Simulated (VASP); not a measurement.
Set up this calculation in VASP 6.6.1, as the native input.

```
Task                   : single point
Functional             : PBE
Potentials or basis    : VASP PAW PBE potentials, release 64 (Cr_pv)
Cutoff                 : 520 eV
k mesh                 : 9 × 9 × 2
Occupations            : gaussian, width 0.1 eV
Spin                   : no spin polarisation
Dipole correction      : no
Further INCAR settings : ALGO = Normal; EDIFF = 1e-07; NBANDS = 32
```

The structure of Cr lies in POSCAR:

```
Cr
1.0
    2.6127777593      0.0000000000      0.0000000000
   -1.3063888796      2.2627319140      0.0000000000
    0.0000000000      0.0000000000      8.2207318052
Cr
4
Direct
    0.3333333333      0.6666666667      0.3773586798
    0.6666666667      0.3333333333      0.8773586798
    0.6666666667      0.3333333333      0.6226413202
    0.3333333333      0.6666666667      0.1226413202
```

This isn't the form of Cr at room conditions, which is bcc.

One way to write it, as run:

INCAR

```
SYSTEM = Cr
  PREC = Accurate
  ENCUT = 520
  EDIFF = 1E-7
  ISMEAR = 0
  SIGMA = 0.1
  LREAL = .FALSE.
  LASPH = .TRUE.
  NELM = 60
  ALGO = Normal
  ISIF = 2
  LWAVE = .FALSE.
  LCHARG = .FALSE.
  GGA = PE
  NBANDS = 32
```

KPOINTS

```
Automatic mesh
0
G
  9 9 2
  0 0 0
```

Potentials or basis: VASP PAW PBE potentials, release 64 (Cr_pv).

Launch:

```bash
$ cat potpaw_PBE.64/Cr_pv/POTCAR > POTCAR
$ mpirun -np 1 vasp_std > vasp.out
```

Results of the run:

The pressure is 0.1 GPa and the largest force is 0.096 eV/Å. The band gap on the k mesh is zero (bands 24 and 25 overlap by 0.74 eV).

Caveat: the k points lie up to 0.38 Å⁻¹ apart, too coarse for converged energies and pressures of a metal; the run has no spin polarisation.

It took 48 s on 1 thread of Intel(R) Xeon(R) Platinum 8488C (Sapphire Rapids) (shared host), peak memory 0.17 GiB.
